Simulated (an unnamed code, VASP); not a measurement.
**NaGeSe in VASP and in the unnamed code**

File POSCAR:

```
NaGeSe
1.0
    4.3309980000      0.0000000000      0.0000000000
    0.0000000000      4.3309980000      0.0000000000
    0.0000000000      0.0000000000      6.9714680000
Ge Na Se
2 2 2
Direct
    0.0000000000      0.5000000000      0.6493000000
    0.5000000000      0.0000000000      0.3507000000
    0.0000000000      0.0000000000      0.0000000000
    0.5000000000      0.5000000000      0.0000000000
    0.0000000000      0.5000000000      0.2056000000
    0.5000000000      0.0000000000      0.7944000000
```

File INCAR.step1:

```
PREC = Accurate ; ENCUT = 550
ISMEAR = -1 ; SIGMA = 0.1
LREAL = F ; LASPH = T
NELM = 120 ; GGA = PE
ALGO = Normal ; EDIFF = 1E-5
LWAVE = T ; LCHARG = F
GGA_COMPAT = F ; IBRION = 2
ISIF = 3 ; EDIFFG = -0.005
NELMIN = 4 ; NSW = 100
```

Contents of INCAR.step2:

```
PREC = Accurate ; ENCUT = 550
EDIFF = 1E-7 ; ISMEAR = -1
SIGMA = 0.1 ; LREAL = F
LASPH = T ; NELM = 120
ALGO = Normal ; ISIF = 3
LWAVE = F ; LCHARG = F
METAGGA = R2SCAN ; LMIXTAU = T
IBRION = 2 ; NSW = 60
EDIFFG = -0.01 ; ISTART = 1
GGA_COMPAT = F ; NELMIN = 4
```

KPOINTS

```
Automatic mesh
0
Gamma
  4 4 3
```

Input for the unnamed code:

```yaml
crystal:
  lattice:
    - [4.330998, 0.0, 0.0]
    - [0.0, 4.330998, 0.0]
    - [0.0, 0.0, 6.971468]
  atoms:
    - { symbol: Ge, position: [0.0, 0.5, 0.6493] }
    - { symbol: Ge, position: [0.5, 0.0, 0.3507] }
    - { symbol: Na, position: [0.0, 0.0, 0.0] }
    - { symbol: Na, position: [0.5, 0.5, 0.0] }
    - { symbol: Se, position: [0.0, 0.5, 0.2056] }
    - { symbol: Se, position: [0.5, 0.0, 0.7944] }
  symmetry: { tolerance: 0.0003 }
kpoints:
  mp_grid: { grid: [4, 4, 3], shift: [0, 0, 0] }
magnetization:
  spin_polarized: false
scf:
  occupations: { method: fermi_dirac }
  convergence: { dr2_threshold: 1.0e-08 }
  initial_density: { chi_scale: 0.1 }
hamiltonian:
  pseudopotentials: { kind: paw }
  xc: r2scan
basis:
  ecutwfc: 500
  xc_grid: 2
output:
  forces: true
  stress: true
  eigenvalues: true
relax:
  max_steps: 40
  cell: {}
```

Alike in both runs: task relaxation of cell and atoms; functional r2SCAN; k mesh 4 × 4 × 3; no spin polarisation.

|  | VASP | unnamed code |
| --- | --- | --- |
| version | VASP 6.6.1 | unnamed code |
| potentials or method | VASP PAW PBE potentials, release 64 (Ge_d, Na_pv, Se), cutoff 550 eV | PAW plane waves |
| occupations | fermi-dirac, width 0.1 eV | fermi-dirac |
| valence electrons in the cell | 54 | 78 |

|  | VASP | unnamed code | unnamed code less VASP |
| --- | --- | --- | --- |
| gap on the k mesh at the Fermi level, each at its own relaxed structure (eV) | none | none | - |
| relaxed volume (Å³/atom) | 22.16 | 22.21 | +0.058 |
| relaxed length of the cell vector where the two differ most in proportion (Å) | 6.998 | 7.019 | +0.0212 |

VASP's potentials were made for PBE, not for r2SCAN. A gap of «none» marks a metal or a gap that the smearing closes. VASP's potentials hold 54 valence electrons a cell and the unnamed code's 78, so a difference there can come from the potentials and not from the codes. The unnamed code's warnings: stress scf threshold loose.

The k mesh is coarse, so the values compare programs but aren't converged.
